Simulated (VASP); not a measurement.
Runs of VASP 6.6.1 on TiC. The structure is that of space group Fm-3m (No. 225), or close to it. The cells are those of the table. 

```tsv
cell	gap on the mesh (eV)	pressure (GPa)
a = 3.152 Å, angles 60.0°, 2 atoms	none	(b)
a = 3.002 Å, angles 60.0°, 2 atoms	none	2.3
a = 3.128 Å, angles 60.0°, 2 atoms	none	-25.6
a = 2.948 Å, angles 60.0°, 2 atoms	none	(a)
a = 3.104 Å, angles 60.0°, 2 atoms	none	-21.5
a = 2.975 Å, angles 60.0°, 2 atoms	none	10.6
a = 3.079 Å, angles 60.0°, 2 atoms	none	-16.6
```

Alike in all rows: task single point; level PBEsol+D3(BJ); potentials or basis VASP PAW PBE potentials, release 64 (Ti_sv, C); no spin polarisation; k mesh 11 × 11 × 11; cutoff (eV) 600; smearing fermi-dirac 0.1 eV.

Task: Fill in the values left out.

Result: (a) 19.9; (b) -29.4.

Caveats: the PAW data sets were made with another functional, which shifts forces and pressure a little; the cell stands under tension (at least some runs); the cell stands under pressure (at least some runs).

A gap of «none» marks levels without a gap at the run's occupations.

Time and hardware: 7 timed runs behind this (PBEsol+D3(BJ) single point; inputs of 2 atoms) took 6.7 to 63 s of wall time each (median 44 s), on one MPI rank of Intel Xeon (Emerald Rapids) or Intel Xeon 8481C. Launch command: `mpirun -np 1 vasp_std > vasp.out`. The hosts were shared with other jobs.
